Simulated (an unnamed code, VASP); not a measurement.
## SrC2: VASP beside the unnamed code

INCAR

```
PREC = Accurate
ENCUT = 520
EDIFF = 1E-6
ISMEAR = -1
SIGMA = 0.05
LREAL = F
LASPH = T
NELM = 80
ALGO = Normal
ISIF = 2
LWAVE = F
LCHARG = F
GGA = CA
NBANDS = 16
```

Contents of KPOINTS:

```
regular mesh
0
Gamma
  12 12 12
```

The input POSCAR:

```
SrC2
1.0
   -1.7924386806      1.7924386806      3.1192008689
    1.7924386806     -1.7924386806      3.1192008689
    1.7924386806      1.7924386806     -3.1192008689
Sr C
1 2
Direct
    0.0000000000      0.0000000000      0.0000000000
    0.4008310308      0.4008310308      0.0000000000
    0.5991689692      0.5991689692      0.0000000000
```

Input for the unnamed code:

```yaml
crystal:
  lattice:
    - [-1.7924386806, 1.7924386806, 3.1192008689]
    - [1.7924386806, -1.7924386806, 3.1192008689]
    - [1.7924386806, 1.7924386806, -3.1192008689]
  atoms:
    - { symbol: Sr, position: [0.0, 0.0, 0.0] }
    - { symbol: C, position: [0.4008310308, 0.4008310308, 0.0] }
    - { symbol: C, position: [0.5991689692, 0.5991689692, 0.0] }
kpoints:
  mp_grid: { grid: [12, 12, 12] }
  band_path:
    path:
      - [0.0, 0.0, 0.0]
      - [0.0, 0.0, 0.5]
      - [0.25, 0.25, 0.25]
      - [0.0, 0.5, 0.0]
      - [0.0, 0.0, 0.0]
      - [0.5, 0.5, -0.5]
      - [0.3325547254, 0.6674452746, -0.3325547254]
      - [-0.3325547254, 0.3325547254, 0.3325547254]
      - [0.0, 0.0, 0.0]
    npoints: 6
scf:
  occupations: { method: fermi_dirac, width: 0.05 }
hamiltonian:
  xc: lda
  pseudopotentials: { kind: all_electron, lapw: { basis_error: 0.001 } }
output:
  forces: true
  stress: true
  eigenvalues: true
  populations: true
```

Change from the starting cell: volume scaled by 0.7, LAPW.

Alike in both runs: task single point; functional LDA; k mesh 12 × 12 × 12; occupations fermi-dirac, width 0.05 eV; no spin polarisation.

|  | VASP | unnamed code |
| --- | --- | --- |
| version | VASP 6.6.1 | unnamed code |
| potentials or method | VASP PAW LDA potentials, release 64 (Sr_sv, C), cutoff 520 eV | all-electron LAPW, scalar-relativistic |

VASP gave:

```
pressure (GPa)                                                : 31.3
traceless stress, the component that is largest in VASP (GPa) : 0.50
rms of the force components (eV/Å)                            : 0.049
```

Problem. Estimate the unnamed code's values.

Solution. Pressure (GPa): 30.3; traceless stress, the component that is largest in VASP (GPa): 0.11; rms of the force components (eV/Å): 0.010.

LDA's correlation is that of Perdew and Zunger in VASP and of Perdew and Wang (1992) in the unnamed code. Atom by atom the forces differ by 0.059 eV/Å (rms over components). Both programs put the cell under a high pressure, so it lies far from rest at this level. The unnamed code ran all-electron here, and VASP with PAW potentials.

Run times:

- unnamed code: 121 s of wall time on 1 thread of an Arm Neoverse V2, started by `dft run input.yaml --threads 1 --pin off --max-ram 3072MiB --backend cpu --events-out ev --progress --plain --runs-dir out`.

Each time is that of a single run on a shared host, so it is rough. A run may also have computed things that aren't shown. The unnamed code was a development build.
